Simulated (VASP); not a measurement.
Here is a VASP 6.6.1 calculation.

File INCAR:

```
SYSTEM = LiTc12
  ALGO = Normal
  EDIFF = 1E-6
  ENCUT = 650
  GGA = PE
  GGA_COMPAT = .FALSE.
  ISIF = 2
  ISMEAR = 0
  LASPH = .TRUE.
  LCHARG = .FALSE.
  LREAL = .FALSE.
  LWAVE = .FALSE.
  NBANDS = 92
  NELM = 120
  PREC = Accurate
  SIGMA = 0.05
```

File KPOINTS:

```
k-points
0
G
  4 3 4
  0 0 0
```

File POSCAR:

```
LiTc12
1.0
    5.4800000000      0.0000000000      0.0000000000
   -4.1100000000      7.1187290000      0.0000000000
    0.0000000000      0.0000000000      4.3949600000
Tc Li
12 1
Direct
    0.0060193576      0.0111309196      0.0034236944
    0.1540680114      0.2186967645      0.5197264594
    0.0190213206      0.3410075029      0.0116681380
    0.1913737088      0.5723775972      0.5053392977
    0.0057556888      0.6588572202      0.0207048528
    0.0441796586      0.8294916129      0.5419362178
    0.5047013754      0.0032626611     -0.0488084078
    0.7464583117      0.2770663134      0.5156800062
    0.5086272144      0.3347688892     -0.0005811202
    0.6287261938      0.5409232463      0.4867070463
    0.5089351074      0.6775451067     -0.0110308171
    0.6481447856      0.9104288139      0.4775433679
    0.3720241516      0.0682871900      0.3903819375
```

Potentials or basis: VASP PAW PBE potentials, release 64 (Tc_pv, Li_sv).

The run is started by

```bash
$ cat potpaw_PBE.64/Tc_pv/POTCAR potpaw_PBE.64/Li_sv/POTCAR > POTCAR
$ mpirun -np 1 vasp_std > vasp.out
```

Question: Predict the pressure.

Answer: 23.0 GPa.

Question: Predict the band gap on the k mesh.

Answer: Zero (an odd number of electrons rules out a gap without spin polarisation).

Forces in eV/Å, atoms in the order of the input:
```
Tc  -0.111  0.002  0.070
Tc   0.025  0.026  0.195
Tc  -0.017  0.004  0.133
Tc  -0.040 -0.030  0.083
Tc   0.010  0.027  0.190
Tc   0.009  0.016  0.363
Tc   0.034 -0.002 -0.303
Tc   0.028 -0.027  0.162
Tc   0.018  0.063  0.033
Tc   0.030  0.027 -0.050
Tc   0.008 -0.029 -0.028
Tc   0.022 -0.039 -0.114
Li  -0.014 -0.037 -0.733
```

Timing: the PBE single point behind this (13 atoms in its input) needed 10 min (wall time) on one MPI rank of Intel Xeon Platinum 8488C (Sapphire Rapids). The host was shared with other jobs.
